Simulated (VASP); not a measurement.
# Ba2Al3C (P6_3/mmc) in VASP: single point with r2SCAN

Aim: the single point of Ba2Al3C with r2SCAN.

All numbers are computed with VASP 6.6.1; they aren't measurements. Logs are shortened: lines on timing, memory, paths and dates and some standing lists are left out, and cuts for length are marked.

**1. The cell of the first run**

Symmetry: P6_3/mmc, No. 194, hexagonal system. The conventional cell has a = 3.695 Å, b = 3.695 Å, c = 21.302 Å, α = 90.00°, β = 90.00°, γ = 120.00°. Ba (site symmetry 3m) has 6 Al at 2.52 to 2.63 Å within 3.3 Å. Al (site symmetry -3m) has 6 Ba at 2.63 Å and 12 Al at 3.58 to 3.69 Å within 3.7 Å. Within 3.3 Å of Al (site symmetry 3m) lie 3 Ba at 2.52 Å and 3 C at 3.25 Å. Within 4.4 Å of C (site symmetry -6m2) lie 6 Al at 3.25 Å and 6 C at 3.69 Å and 6 Ba at 4.35 Å.

**2. Single point, r2SCAN**

Contents of POSCAR:

```
Ba2Al3C
1.0
    3.6946854849      0.0000000000      0.0000000000
   -1.8473427424      3.1996914889      0.0000000000
    0.0000000000      0.0000000000     21.3016068672
Ba Al C
4 6 2
Direct
    0.3333333333      0.6666666667      0.9280000000
    0.6666666667      0.3333333333      0.4280000000
    0.6666666667      0.3333333333      0.0720000000
    0.3333333333      0.6666666667      0.5720000000
    0.0000000000      0.0000000000      0.5000000000
    0.0000000000      0.0000000000      0.0000000000
    0.3333333333      0.6666666667      0.3650000000
    0.6666666667      0.3333333333      0.8650000000
    0.6666666667      0.3333333333      0.6350000000
    0.3333333333      0.6666666667      0.1350000000
    0.0000000000      0.0000000000      0.2500000000
    0.0000000000      0.0000000000      0.7500000000
```

Contents of INCAR.step1:

```
  PREC = Accurate
  ENCUT = 520
  ISMEAR = 0
  SIGMA = 0.1
  LREAL = False
  LASPH = True
  NELM = 80
  NBANDS = 45
  GGA = PE
  ALGO = Normal
  EDIFF = 1E-4
  LWAVE = True
  LCHARG = False
```

Contents of INCAR.step2:

```
  PREC = Accurate
  ENCUT = 520
  EDIFF = 1E-7
  ISMEAR = 0
  SIGMA = 0.1
  LREAL = False
  LASPH = True
  NELM = 80
  ALGO = Normal
  ISIF = 2
  LWAVE = False
  LCHARG = False
  METAGGA = R2SCAN
  LMIXTAU = True
  NBANDS = 45
  ISTART = 1
```

Contents of KPOINTS:

```
regular mesh
0
Gamma
  6 6 1
```

Potentials or basis: VASP PAW PBE potentials, release 64 (Ba_sv, Al, C).

Launch:

```bash
$ cat potpaw_PBE.64/Ba_sv/POTCAR potpaw_PBE.64/Al/POTCAR potpaw_PBE.64/C/POTCAR > POTCAR
$ cp INCAR.step1 INCAR
$ mpirun -np 1 vasp_std > vasp.out
$ cp INCAR.step2 INCAR
$ mpirun -np 1 vasp_std > vasp.out
```

OUTCAR:

```text
PREC = Accurate
   ENCUT = 520
   EDIFF = 1E-7
   ISMEAR = 0
   LREAL = False
   LASPH = True
   NELM = 80
   ISIF = 2
   METAGGA = R2SCAN
   ISTART = 1

 ion  position               nearest neighbor table
   1  0.333  0.667  0.928-   8 2.52   8 2.52   8 2.52   6 2.63   6 2.63   6 2.63   3 3.74   3 3.74
                             3 3.74
   2  0.667  0.333  0.428-   7 2.52   7 2.52   7 2.52   5 2.63   5 2.63   5 2.63   4 3.74   4 3.74
                             4 3.74
   3  0.667  0.333  0.072-  10 2.52  10 2.52  10 2.52   6 2.63   6 2.63   6 2.63   1 3.74   1 3.74
                             1 3.74
   4  0.333  0.667  0.572-   9 2.52   9 2.52   9 2.52   5 2.63   5 2.63   5 2.63   2 3.74   2 3.74
                             2 3.74
   5  0.000  0.000  0.500-   2 2.63   4 2.63   4 2.63   2 2.63   2 2.63   4 2.63
   6  0.000  0.000  0.000-   1 2.63   3 2.63   1 2.63   3 2.63   3 2.63   1 2.63
   7  0.333  0.667  0.365-   2 2.52   2 2.52   2 2.52
   8  0.667  0.333  0.865-   1 2.52   1 2.52   1 2.52
   9  0.667  0.333  0.635-   4 2.52   4 2.52   4 2.52
  10  0.333  0.667  0.135-   3 2.52   3 2.52   3 2.52
  11  0.000  0.000  0.250-
  12  0.000  0.000  0.750-

  LATTYP: Found a hexagonal cell.
 ALAT       =     3.6946854849
 C/A-ratio  =     5.7654723127

  Lattice vectors:

 A1 = (   3.6946854849,   0.0000000000,   0.0000000000)
 A2 = (  -1.8473427424,   3.1996914889,   0.0000000000)
 A3 = (   0.0000000000,   0.0000000000,  21.3016068672)

Analysis of symmetry for initial positions (statically):
=====================================================================
 Subroutine PRICEL returns:
 Original cell was already a primitive cell.

 Routine SETGRP: Setting up the symmetry group for a
 hexagonal supercell.

 Subroutine GETGRP returns: Found 24 space group operations
 (whereof 12 operations were pure point group operations)
 out of a pool of 24 trial point group operations.

The static configuration has the point symmetry D_3d.
 The point group associated with its full space group is D_6h.

Analysis of symmetry for dynamics (positions and initial velocities):
=====================================================================
 Subroutine PRICEL returns:
 Original cell was already a primitive cell.

 Routine SETGRP: Setting up the symmetry group for a
 hexagonal supercell.

 Subroutine GETGRP returns: Found 24 space group operations
 (whereof 12 operations were pure point group operations)
 out of a pool of 24 trial point group operations.

The dynamic configuration has the point symmetry D_3d.
 The point group associated with its full space group is D_6h.

 Subroutine INISYM returns: Found 24 space group operations
 (whereof 12 operations are pure point group operations),
 and found     1 'primitive' translations

----------------------------------------------------------------------------------------

                                     Primitive cell

  volume of cell :     251.8245

  direct lattice vectors                    reciprocal lattice vectors
     3.694685485  0.000000000  0.000000000     0.270659033  0.156265065  0.000000000
    -1.847342742  3.199691489  0.000000000     0.000000000  0.312530131  0.000000000
     0.000000000  0.000000000 21.301606867     0.000000000  0.000000000  0.046944815

  length of vectors
     3.694685485  3.694685485 21.301606867     0.312530131  0.312530131  0.046944815

  position of ions in fractional coordinates (direct lattice)
     0.333333333  0.666666667  0.928000000
     0.666666667  0.333333333  0.428000000
     0.666666667  0.333333333  0.072000000
     0.333333333  0.666666667  0.572000000
     0.000000000  0.000000000  0.500000000
     0.000000000  0.000000000  0.000000000
     0.333333333  0.666666667  0.365000000
     0.666666667  0.333333333  0.865000000
     0.666666667  0.333333333  0.635000000
     0.333333333  0.666666667  0.135000000
     0.000000000  0.000000000  0.250000000
     0.000000000  0.000000000  0.750000000

  ion indices of the primitive-cell ions
   primitive index   ion index
                 1           1
                 2           2
                 3           3
                 4           4
                 5           5
                 6           6
                 7           7
                 8           8
                 9           9
                10          10
                11          11
                12          12

----------------------------------------------------------------------------------------

 KPOINTS: regular mesh

Automatic generation of k-mesh.
 Grid dimensions read from file:
 generate k-points for:    6    6    1

 Generating k-lattice:

  Cartesian coordinates                     Fractional coordinates (reciprocal lattice)
     0.045109839  0.026044178  0.000000000     0.166666667  0.000000000  0.000000000
     0.000000000  0.052088355  0.000000000     0.000000000  0.166666667  0.000000000
     0.000000000  0.000000000  0.046944815     0.000000000  0.000000000  1.000000000

  Length of vectors
     0.052088355  0.052088355  0.046944815

  Shift w.r.t. Gamma in fractional coordinates (k-lattice)
     0.000000000  0.000000000  0.000000000

 Subroutine IBZKPT returns following result:
 ===========================================

 Found      7 irreducible k-points:

 Following reciprocal coordinates:
            Coordinates               Weight
  0.000000  0.000000  0.000000      1.000000
  0.166667 -0.000000  0.000000      6.000000
  0.333333 -0.000000  0.000000      6.000000
  0.500000 -0.000000  0.000000      3.000000
  0.166667  0.166667  0.000000      6.000000
  0.333333  0.166667  0.000000     12.000000
  0.333333  0.333333  0.000000      2.000000
   k-points           NKPTS =      7   k-points in BZ     NKDIM =      7   number of bands    NBANDS=     45
   number of dos      NEDOS =    301   number of ions     NIONS =     12
   total plane-waves  NPLWV = 125440
   dimension x,y,z NGX =    28 NGY =   28 NGZ =  160
   dimension x,y,z NGXF=    56 NGYF=   56 NGZF=  320
   ions per type =               4   6   2
   NGX,Y,Z   is equivalent  to a cutoff of  12.60, 12.60, 12.49 a.u.
   NGXF,Y,Z  is equivalent  to a cutoff of  25.20, 25.20, 24.97 a.u.
 SYSTEM =  unknown system
   PREC   = accura    normal or accurate (medium, high low for compatibility)
   ISTART =      1    job   : 0-new  1-cont  2-samecut
   ICHARG =      0    charge: 1-file 2-atom 10-const
   ISPIN  =      1    spin polarized calculation?
   LNONCOLLINEAR =      F non collinear calculations
   LSORBIT =      F    spin-orbit coupling
   LASPH  =      T    aspherical Exc in radial PAW
   ENCUT  =  520.0 eV  38.22 Ry    6.18 a.u.   6.87  6.87 39.61*2*pi/ulx,y,z
   NELM   =     80;   NELMIN=  2; NELMDL=  0     # of ELM steps
   EDIFF  = 0.1E-06   stopping-criterion for ELM
   LREAL  =      F    real-space projection
   EDIFFG = 0.1E-05   stopping-criterion for IOM
   NSW    =      0    number of steps for IOM
   IBRION =     -1    ionic relax: 0-MD 1-quasi-New 2-CG
   NFREE  =      0    steps in history (QN), initial steepest desc. (CG)
   ISIF   =      2    stress and relaxation
   ISYM   =      2    0-nonsym 1-usesym 2-fastsym
   POTIM  = 0.5000    time-step for ionic-motion
   TEBEG  =    0.0;   TEEND  =   0.0 temperature during run
   PSTRESS=    0.0 pullay stress
   NELECT =      66.0000    total number of electrons
   NUPDOWN=      -1.0000    fix difference up-down
   EMIN   =  10.00;   EMAX   =-10.00  energy-range for DOS
   EFERMI =   0.00;   METHOD = LEGACY
   ISMEAR =     0;   SIGMA  =   0.10  broadening in eV -4-tet -1-fermi 0-gaus
   EFERMI_NEDOS =   21; number of points for ismear=-14 and -15
   IALGO  =     38    algorithm
   IMIX   =      4    mixing-type and parameters
     AMIX     =   0.40;   BMIX     =  1.00
     AMIX_MAG =   1.60;   BMIX_MAG =  1.00
  volume/ion in A,a.u.               =      20.99       141.62
  Fermi-wavevector in a.u.,A,eV,Ry     =   1.047668  1.979805 14.933854  1.097607
  Thomas-Fermi vector in A             =   2.182557
   LORBIT       =      0    0 simple, 1 ext, 2 COOP (PROOUT), +10 PAW based schemes
   METAGGA = R2SCAN    functional components
   LHFCALC =     F    Hartree Fock is set to
   AEXX    =    0.0000 exact exchange contribution
   IVDW    =     0    specifies the selected vdW correction
   LEPSILON=     F    determine dielectric tensor
   LRPA    =     F    only Hartree local field effects (RPA)
 non-spin polarized calculation
 Gauss-broadening in eV      SIGMA  =   0.10
  energy-cutoff  :      520.00
  volume of cell :      251.82
 maximum number of plane-waves:      6806
 NGX is ok and might be reduce to    28

 number of electron      65.9999999 magnetization

 Free energy of the ion-electron system (eV)
  ---------------------------------------------------
  ext. energy  EPLUGINS =         0.00000000
  ---------------------------------------------------
  free energy    TOTEN  =      -121.27645906 eV

  energy without entropy =     -121.21632223  energy(sigma->0) =     -121.24639065

 E-fermi :   4.6769     XC(G=0): -10.4633

 val. band max:        4.6738104762   @ k =   0.3333  -0.0000   0.0000
 cond. band min:       4.6776994720   @ k =   0.3333   0.3333   0.0000
 fundamental gap:      0.0038889959
 Fermi energy:         4.6769217003

 k-point     1 :       0.0000    0.0000    0.0000
  band No.  band energies     occupation
      1     -24.1816      2.00000
      2     -24.1816      2.00000
      3     -23.9277      2.00000
      4     -23.9277      2.00000
      5     -10.6806      2.00000
      6     -10.6773      2.00000
[... 37 lines left out ...]
     44       7.1542      0.00000
     45       7.1547      0.00000
[... 247 lines left out ...]
      5     -10.4758      2.00000
      6     -10.4755      2.00000
[... 37 lines left out ...]
     44       7.5753      0.00000
     45       7.5963      0.00000

------------------------ aborting loop because EDIFF is reached ----------------------------------------

  FORCE on cell =-STRESS in cart. coord.  units (eV):
  Direction    XX          YY          ZZ          XY          YZ          ZX
  --------------------------------------------------------------------------------------
  -------------------------------------------------------------------------------------
  Total       60.6791191     60.6791191     38.3025228      0.0000000     -0.0000000      0.0000000
  in kB      386.0574200    386.0574200    243.6912955      0.0000000     -0.0000000      0.0000000
  external PRESSURE =     338.6020452 kB  Pullay stress =       0.0000000 kB

 VOLUME and BASIS-vectors are now :
 -----------------------------------------------------------------------------
  energy-cutoff  :      520.00
  volume of cell :      251.82
      direct lattice vectors                 reciprocal lattice vectors
     3.694685485  0.000000000  0.000000000     0.270659033  0.156265065  0.000000000
    -1.847342742  3.199691489  0.000000000     0.000000000  0.312530131  0.000000000
     0.000000000  0.000000000 21.301606867     0.000000000  0.000000000  0.046944815

 POSITION                                       TOTAL-FORCE (eV/Angst)
 -----------------------------------------------------------------------------------
     -0.00000      2.13313     19.76789         0.000000      0.000000      0.467440
      1.84734      1.06656      9.11709         0.000000     -0.000000      0.467440
      1.84734      1.06656      1.53372        -0.000000     -0.000000     -0.467440
     -0.00000      2.13313     12.18452         0.000000      0.000000     -0.467440
      0.00000      0.00000     10.65080         0.000000     -0.000000      0.000000
      0.00000      0.00000      0.00000         0.000000     -0.000000      0.000000
     -0.00000      2.13313      7.77509        -0.000000      0.000000     -6.352269
      1.84734      1.06656     18.42589        -0.000000     -0.000000     -6.352269
      1.84734      1.06656     13.52652        -0.000000      0.000000      6.352269
     -0.00000      2.13313      2.87572        -0.000000      0.000000      6.352269
      0.00000      0.00000      5.32540         0.000000     -0.000000      0.000000
      0.00000      0.00000     15.97621        -0.000000     -0.000000      0.000000
 -----------------------------------------------------------------------------------
    total drift:                                0.000000      0.000000      0.000000

  FREE ENERGIE OF THE ION-ELECTRON SYSTEM (eV)
  ---------------------------------------------------
  free  energy   TOTEN  =      -121.2764590594 eV

  energy  without entropy=     -121.2163222343  energy(sigma->0) =     -121.24639065
```

It took 31 min on 1 thread of AMD EPYC 7R43 (Zen 3), shared host; peak memory 0.36 GiB.

What came out:

* Free energy: -121.2765 eV
* Pressure: 33.9 GPa
* Largest force: 6.352 eV/Å
* Band gap on the k mesh: zero (bands 33 and 34 overlap by 0.46 eV)

Forces on the atoms (eV/Å):
```
Ba   0.000  0.000  0.467
Ba   0.000  0.000  0.467
Ba   0.000  0.000 -0.467
Ba   0.000  0.000 -0.467
Al   0.000  0.000  0.000
Al   0.000  0.000  0.000
Al   0.000  0.000 -6.352
Al   0.000  0.000 -6.352
Al   0.000  0.000  6.352
Al   0.000  0.000  6.352
C    0.000  0.000  0.000
C    0.000  0.000  0.000
```

Stress tensor (GPa, compression positive):
```
38.61  0.00  0.00
 0.00 38.61  0.00
 0.00  0.00 24.37
```

Levels at points of the mesh, in eV from the Fermi level:
```tsv
k point	band 29	band 30	band 31	band 32	band 33	band 34	band 35	band 36	band 37	band 38
(0.00, 0.00, 0.00)	-0.74	-0.74	0.27	0.29	0.43	0.43	0.47	0.47	1.08	1.08
(0.50, 0.00, 0.00)	-0.82	-0.34	-0.25	-0.15	-0.14	0.31	0.44	0.53	0.69	1.39
```

Caveat: the stress differs along the axes, from 24 to 39 GPa; the PAW data sets were made with another functional, which shifts forces and pressure a little; spin-orbit coupling is left out, which moves the levels of the heavy elements.
